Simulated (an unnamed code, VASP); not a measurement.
## VN: VASP beside the unnamed code

Contents of INCAR:

```
PREC = Accurate
ENCUT = 520
EDIFF = 1E-7
ISMEAR = -1
SIGMA = 0.05
LREAL = False
LASPH = True
NELM = 200
ALGO = Normal
ISIF = 2
LWAVE = False
LCHARG = False
ISPIN = 2
MAGMOM = 2 0
LORBIT = 11
LMAXMIX = 4
GGA = PE
IBRION = 2
NSW = 80
EDIFFG = -0.02
GGA_COMPAT = False
NELMIN = 4
KPAR = 4
```

KPOINTS

```
Automatic mesh
0
Gamma
  19 19 19
```

File POSCAR:

```
VN
1.0
    0.0000000000      2.0640000000      2.0640000000
    2.0640000000      0.0000000000      2.0640000000
    2.0640000000      2.0640000000      0.0000000000
V N
1 1
Direct
    0.0000000000      0.0000000000      0.0000000000
    0.5000000000      0.5000000000      0.5000000000
```

Input for the unnamed code:

```yaml
crystal:
  lattice:
    - [0.0, 2.064, 2.064]
    - [2.064, 0.0, 2.064]
    - [2.064, 2.064, 0.0]
  atoms:
    - { symbol: V, position: [0.0, 0.0, 0.0], spin: 2.0 }
    - { symbol: "N", position: [0.5, 0.5, 0.5] }
magnetization:
  spin_polarized: true
kpoints:
  mp_grid: { grid: [19, 19, 19] }
scf:
  occupations: { method: fermi_dirac, width: 0.05 }
hamiltonian:
  xc: pbe
  pseudopotentials: { kind: paw }
output:
  forces: true
  stress: true
  populations: true
  efg:
    quadrupole_moments_barn: { V: -0.052, "N": 0.02044 }
    contact_densities: true
relax:
  f_tol: 0.02
  max_steps: 60
```

Alike in both runs: task relaxation of the atoms; functional PBE; k mesh 19 × 19 × 19; occupations fermi-dirac, width 0.05 eV; collinear spin.

|  | VASP | unnamed code |
| --- | --- | --- |
| version | VASP 6.6.1 | unnamed code |
| potentials or method | VASP PAW PBE potentials, release 64 (V_sv, N) | plane-wave PAW, scalar-relativistic |
| plane-wave cutoff (eV) | 520 | 420 |
| valence electrons in the cell | 18 | 18 |

|  | VASP | unnamed code | unnamed code less VASP |
| --- | --- | --- | --- |
| net moment per atom (μB) | 0.00 | 0.00 | 0.000 |

The unnamed code's warnings: seeded moment not kept, stress scf threshold loose.

Noted on VASP's run: the relaxation stopped at its first step, so nothing moved.

Time and hardware:

|  | VASP | unnamed code |
| --- | --- | --- |
| wall time | not given | 17 s |
| run on | 4 cores (one MPI rank each) | 1 thread |
| processor | virtual AMD Turin | Intel Xeon Platinum 8259CL (Skylake/Cascade Lake) |
| launch command | `mpirun -np 4 vasp_std > vasp.out` | `dft run input.yaml --threads 1 --pin off --max-ram 3072MiB --backend cpu --events-out ev --progress --plain --runs-dir out` |

Each time is that of a single run on a shared host, so it is rough. The unnamed code's time covers its whole relaxation. The unnamed code was a development build.
